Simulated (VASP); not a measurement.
# BeCdO2 (P4/mmm) in VASP: further runs

Runs on BeCdO2. Level: PBE. Tasks: relaxation of cell and atoms.

Everything below comes from runs of VASP 6.6.1. Logs are shortened: lines on timing, memory, paths and dates and some standing lists are left out, and cuts for length are marked.

## 1. The cell of the first run

It takes space group P4/mmm (No. 123, tetragonal). The conventional cell has a = 3.176 Å, b = 3.176 Å, c = 5.306 Å, α = 90.00°, β = 90.00°, γ = 90.00°. Within 2.1 Å of Be (site symmetry 4/mmm) lie 4 O at 1.59 Å. Within 3.5 Å of Cd (site symmetry 4/mmm) lie 2 Be at 2.65 Å and 8 O at 3.09 Å and 4 Cd at 3.18 Å. Within 2.1 Å of O (site symmetry mmm) lie 2 Be at 1.59 Å.

The cell was generated, and may not be a known phase.

## 2. Relaxation of cell and atoms, PBE

Contents of INCAR:

```
  PREC = Accurate
  ENCUT = 600
  EDIFF = 1E-7
  ISMEAR = 0
  SIGMA = 0.15
  LREAL = False
  LASPH = True
  NELM = 120
  ALGO = Normal
  ISIF = 3
  LWAVE = False
  LCHARG = False
  GGA = PE
  IBRION = 2
  NSW = 36
  EDIFFG = -0.08
  GGA_COMPAT = False
  NELMIN = 4
```

Contents of KPOINTS:

```
Automatic mesh
0
Gamma
  4 4 3
```

Contents of POSCAR:

```
BeCdO2
1.0
    3.1759815600      0.0000000000      0.0000000000
    0.0000000000      3.1759815600      0.0000000000
    0.0000000000      0.0000000000      5.3057618700
Be Cd O
1 1 2
Direct
    0.5000000000      0.5000000000      0.0000000000
    0.5000000000      0.5000000000      0.5000000000
    0.0000000000      0.5000000000      0.0000000000
    0.5000000000      0.0000000000      0.0000000000
```

Potentials or basis: VASP PAW PBE potentials, release 64 (Be, Cd, O).

On the command line:

```bash
> cat potpaw_PBE.64/Be/POTCAR potpaw_PBE.64/Cd/POTCAR potpaw_PBE.64/O/POTCAR > POTCAR
> mpirun -np 1 vasp_std > vasp.out
```

OUTCAR:

```text
PREC = Accurate
   ENCUT = 600
   EDIFF = 1E-7
   ISMEAR = 0
   LREAL = False
   LASPH = True
   NELM = 120
   ISIF = 3
   GGA = PE
   IBRION = 2
   NSW = 36
   EDIFFG = -0.08
   NELMIN = 4

 ion  position               nearest neighbor table
   1  0.500  0.500  0.000-   3 1.59   4 1.59   4 1.59   3 1.59   2 2.65   2 2.65
   2  0.500  0.500  0.500-   1 2.65   1 2.65
   3  0.000  0.500  0.000-   1 1.59   1 1.59
   4  0.500  0.000  0.000-   1 1.59   1 1.59

  LATTYP: Found a simple tetragonal cell.
 ALAT       =     3.1759815600
 C/A-ratio  =     1.6705896334

  Lattice vectors:

 A1 = (   3.1759815600,   0.0000000000,   0.0000000000)
 A2 = (   0.0000000000,   3.1759815600,   0.0000000000)
 A3 = (   0.0000000000,   0.0000000000,   5.3057618700)

Analysis of symmetry for initial positions (statically):
=====================================================================
 Subroutine PRICEL returns:
 Original cell was already a primitive cell.

 Routine SETGRP: Setting up the symmetry group for a
 simple tetragonal supercell.

 Subroutine GETGRP returns: Found 16 space group operations
 (whereof 16 operations were pure point group operations)
 out of a pool of 16 trial point group operations.

The static configuration has the point symmetry D_4h.

Analysis of symmetry for dynamics (positions and initial velocities):
=====================================================================
 Subroutine PRICEL returns:
 Original cell was already a primitive cell.

 Routine SETGRP: Setting up the symmetry group for a
 simple tetragonal supercell.

 Subroutine GETGRP returns: Found 16 space group operations
 (whereof 16 operations were pure point group operations)
 out of a pool of 16 trial point group operations.

The dynamic configuration has the point symmetry D_4h.

 Subroutine INISYM returns: Found 16 space group operations
 (whereof 16 operations are pure point group operations),
 and found     1 'primitive' translations

----------------------------------------------------------------------------------------

                                     Primitive cell

  volume of cell :      53.5185

  direct lattice vectors                    reciprocal lattice vectors
     3.175981560  0.000000000  0.000000000     0.314863289  0.000000000  0.000000000
     0.000000000  3.175981560  0.000000000     0.000000000  0.314863289  0.000000000
     0.000000000  0.000000000  5.305761870     0.000000000  0.000000000  0.188474346

  length of vectors
     3.175981560  3.175981560  5.305761870     0.314863289  0.314863289  0.188474346

  position of ions in fractional coordinates (direct lattice)
     0.500000000  0.500000000  0.000000000
     0.500000000  0.500000000  0.500000000
     0.000000000  0.500000000  0.000000000
     0.500000000  0.000000000  0.000000000

  ion indices of the primitive-cell ions
   primitive index   ion index
                 1           1
                 2           2
                 3           3
                 4           4

----------------------------------------------------------------------------------------

 KPOINTS: Automatic mesh

Automatic generation of k-mesh.
 Grid dimensions read from file:
 generate k-points for:    4    4    3

 Generating k-lattice:

  Cartesian coordinates                     Fractional coordinates (reciprocal lattice)
     0.078715822  0.000000000  0.000000000     0.250000000  0.000000000  0.000000000
     0.000000000  0.078715822  0.000000000     0.000000000  0.250000000  0.000000000
     0.000000000  0.000000000  0.062824782     0.000000000  0.000000000  0.333333333

  Length of vectors
     0.078715822  0.078715822  0.062824782

  Shift w.r.t. Gamma in fractional coordinates (k-lattice)
     0.000000000  0.000000000  0.000000000

 Subroutine IBZKPT returns following result:
 ===========================================

 Found     12 irreducible k-points:

 Following reciprocal coordinates:
            Coordinates               Weight
  0.000000  0.000000  0.000000      1.000000
  0.250000  0.000000  0.000000      4.000000
  0.500000  0.000000  0.000000      2.000000
  0.250000  0.250000  0.000000      4.000000
  0.500000  0.250000  0.000000      4.000000
  0.500000  0.500000  0.000000      1.000000
  0.000000  0.000000  0.333333      2.000000
  0.250000  0.000000  0.333333      8.000000
  0.500000  0.000000  0.333333      4.000000
  0.250000  0.250000  0.333333      8.000000
  0.500000  0.250000  0.333333      8.000000
  0.500000  0.500000  0.333333      2.000000
   k-points           NKPTS =     12   k-points in BZ     NKDIM =     12   number of bands    NBANDS=     17
   number of dos      NEDOS =    301   number of ions     NIONS =      4
   total plane-waves  NPLWV =  32928
   dimension x,y,z NGX =    28 NGY =   28 NGZ =   42
   dimension x,y,z NGXF=    56 NGYF=   56 NGZF=   84
   ions per type =               1   1   2
   NGX,Y,Z   is equivalent  to a cutoff of  14.66, 14.66, 13.16 a.u.
   NGXF,Y,Z  is equivalent  to a cutoff of  29.31, 29.31, 26.32 a.u.
 SYSTEM =  unknown system
   PREC   = accura    normal or accurate (medium, high low for compatibility)
   ISTART =      0    job   : 0-new  1-cont  2-samecut
   ICHARG =      2    charge: 1-file 2-atom 10-const
   ISPIN  =      1    spin polarized calculation?
   LNONCOLLINEAR =      F non collinear calculations
   LSORBIT =      F    spin-orbit coupling
   LASPH  =      T    aspherical Exc in radial PAW
   ENCUT  =  600.0 eV  44.10 Ry    6.64 a.u.   6.34  6.34 10.60*2*pi/ulx,y,z
   NELM   =    120;   NELMIN=  4; NELMDL= -5     # of ELM steps
   EDIFF  = 0.1E-06   stopping-criterion for ELM
   LREAL  =      F    real-space projection
   EDIFFG = -.8E-01   stopping-criterion for IOM
   NSW    =     36    number of steps for IOM
   IBRION =      2    ionic relax: 0-MD 1-quasi-New 2-CG
   NFREE  =      1    steps in history (QN), initial steepest desc. (CG)
   ISIF   =      3    stress and relaxation
   ISYM   =      2    0-nonsym 1-usesym 2-fastsym
   POTIM  = 0.5000    time-step for ionic-motion
   TEBEG  =    0.0;   TEEND  =   0.0 temperature during run
   PSTRESS=    0.0 pullay stress
   NELECT =      26.0000    total number of electrons
   NUPDOWN=      -1.0000    fix difference up-down
   EMIN   =  10.00;   EMAX   =-10.00  energy-range for DOS
   EFERMI =   0.00;   METHOD = LEGACY
   ISMEAR =     0;   SIGMA  =   0.15  broadening in eV -4-tet -1-fermi 0-gaus
   EFERMI_NEDOS =   21; number of points for ismear=-14 and -15
   IALGO  =     38    algorithm
   IMIX   =      4    mixing-type and parameters
     AMIX     =   0.40;   BMIX     =  1.00
     AMIX_MAG =   1.60;   BMIX_MAG =  1.00
  volume/ion in A,a.u.               =      13.38        90.29
  Fermi-wavevector in a.u.,A,eV,Ry     =   1.286959  2.432000 22.534833  1.656263
  Thomas-Fermi vector in A             =   2.419002
   LORBIT       =      0    0 simple, 1 ext, 2 COOP (PROOUT), +10 PAW based schemes
   GGA     = PE    functional components
   LHFCALC =     F    Hartree Fock is set to
   AEXX    =    0.0000 exact exchange contribution
   IVDW    =     0    specifies the selected vdW correction
   LEPSILON=     F    determine dielectric tensor
   LRPA    =     F    only Hartree local field effects (RPA)
 conjugate gradient relaxation of ions
 non-spin polarized calculation
 Gauss-broadening in eV      SIGMA  =   0.15
  energy-cutoff  :      600.00
  volume of cell :       53.52
 maximum number of plane-waves:      1820
 NGX is ok and might be reduce to    28
   NGX = 13   NGY = 13   NGZ = 21

--------------------------------------- Ionic step        1  -------------------------------------------

 number of electron      25.9999996 magnetization

 Free energy of the ion-electron system (eV)
  ---------------------------------------------------
  ext. energy  EPLUGINS =         0.00000000
  ---------------------------------------------------
  free energy    TOTEN  =       -16.93174733 eV

  energy without entropy =      -16.91019623  energy(sigma->0) =      -16.92097178

------------------------ aborting loop because EDIFF is reached ----------------------------------------

  FORCE on cell =-STRESS in cart. coord.  units (eV):
  Direction    XX          YY          ZZ          XY          YZ          ZX
  --------------------------------------------------------------------------------------
  -------------------------------------------------------------------------------------
  Total        2.0762695      2.0762695      0.9621884      0.0000000      0.0000000     -0.0000000
  in kB       62.1570795     62.1570795     28.8049419      0.0000000      0.0000000     -0.0000000
  external PRESSURE =      51.0397003 kB  Pullay stress =       0.0000000 kB

 VOLUME and BASIS-vectors are now :
 -----------------------------------------------------------------------------
  energy-cutoff  :      600.00
  volume of cell :       53.52
      direct lattice vectors                 reciprocal lattice vectors
     3.175981560  0.000000000  0.000000000     0.314863289  0.000000000  0.000000000
     0.000000000  3.175981560  0.000000000     0.000000000  0.314863289  0.000000000
     0.000000000  0.000000000  5.305761870     0.000000000  0.000000000  0.188474346
[... 115 lines left out ...]
 POSITION                                       TOTAL-FORCE (eV/Angst)
 -----------------------------------------------------------------------------------
      1.61833      1.61833     -0.00000        -0.000000     -0.000000      0.000000
      1.61833      1.61833      2.69609         0.000000      0.000000      0.000000
      0.00000      1.61833     -0.00000        -0.000000     -0.000000      0.000000
      1.61833     -0.00000     -0.00000        -0.000000      0.000000      0.000000
 -----------------------------------------------------------------------------------
    total drift:                                0.000000      0.000000     -0.000000

  FREE ENERGIE OF THE ION-ELECTRON SYSTEM (eV)
  ---------------------------------------------------
  free  energy   TOTEN  =       -16.9795002946 eV

  energy  without entropy=      -16.9582926322  energy(sigma->0) =      -16.96889646

--------------------------------------- Ionic step        5  -------------------------------------------

 number of electron      25.9999998 magnetization

 Free energy of the ion-electron system (eV)
  ---------------------------------------------------
  ext. energy  EPLUGINS =         0.00000000
  ---------------------------------------------------
  free energy    TOTEN  =       -16.98400881 eV

  energy without entropy =      -16.96109667  energy(sigma->0) =      -16.97255274

 E-fermi :   1.1496     XC(G=0):  -9.6323

 val. band max:        1.1024970889   @ k =   0.5000   0.2500   0.0000
 cond. band min:       1.2367121597   @ k =   0.5000   0.0000   0.3333
 fundamental gap:      0.1342150708
 Fermi energy:         1.1495926952

 k-point     1 :       0.0000    0.0000    0.0000
  band No.  band energies     occupation
      1     -17.8174      2.00000
      2     -14.3589      2.00000
      3      -7.6922      2.00000
      4      -7.4842      2.00000
      5      -7.0259      2.00000
      6      -7.0259      2.00000
[... 9 lines left out ...]
     16      10.4923      0.00000
     17      11.2613      0.00000
[... 240 lines left out ...]
 POSITION                                       TOTAL-FORCE (eV/Angst)
 -----------------------------------------------------------------------------------
      1.61576      1.61576     -0.00000        -0.000000     -0.000000      0.000000
      1.61576      1.61576      2.74477         0.000000      0.000000      0.000000
      0.00000      1.61576     -0.00000        -0.000000     -0.000000      0.000000
      1.61576     -0.00000     -0.00000        -0.000000      0.000000      0.000000
 -----------------------------------------------------------------------------------
    total drift:                                0.000000      0.000000     -0.000000

  FREE ENERGIE OF THE ION-ELECTRON SYSTEM (eV)
  ---------------------------------------------------
  free  energy   TOTEN  =       -16.9840088138 eV

  energy  without entropy=      -16.9610966655  energy(sigma->0) =      -16.97255274

 reached required accuracy - stopping structural energy minimisation
```

Wall time 74 s (1 thread of Intel Xeon 8481C, shared host); peak memory 0.19 GiB.

What came out:

```
Free energy                           : -16.9840 eV
Relaxed volume                        : 14.33 Å³/atom
Relaxed cell                          : a = 3.232 Å, b = 3.232 Å, c = 5.490 Å, α = 90.00°, β = 90.00°, γ = 90.00°
Space group after relaxing (to 0.1 Å) : P4/mmm (No. 123)
Energy gained by relaxing             : 13.1 meV/atom
Ionic steps                           : 5
Pressure after relaxing               : 0.1 GPa
Band gap on the k mesh                : zero (bands 13 and 14 overlap by 2.23 eV)
```

The path:
```
step  energy change (eV)  largest force (eV/Å)  pressure (GPa)  volume (Å³)
   1              0.0000                0.0000            5.10        53.52
   2             -0.0413                0.0000           -0.80        56.88
   3             -0.0441                0.0000            0.31        56.16
   4             -0.0478                0.0000            0.23        56.49
   5             -0.0523                0.0000            0.09        57.33
```

Final structure:
```
CELL_PARAMETERS angstrom
3.23152 0.00000 0.00000
0.00000 3.23152 0.00000
0.00000 0.00000 5.48954
ATOMIC_POSITIONS crystal
Be 0.50000 0.50000 0.00000
Cd 0.50000 0.50000 0.50000
O 0.00000 0.50000 0.00000
O 0.50000 0.00000 0.00000
```

Caveat: the k points lie up to 0.49 Å⁻¹ apart in the final cell, too coarse for converged energies and pressures of a metal.

(Part 1 of 3 ends here.)

The gap in the log of VASP goes by the Fermi energy; the results here count the filled bands.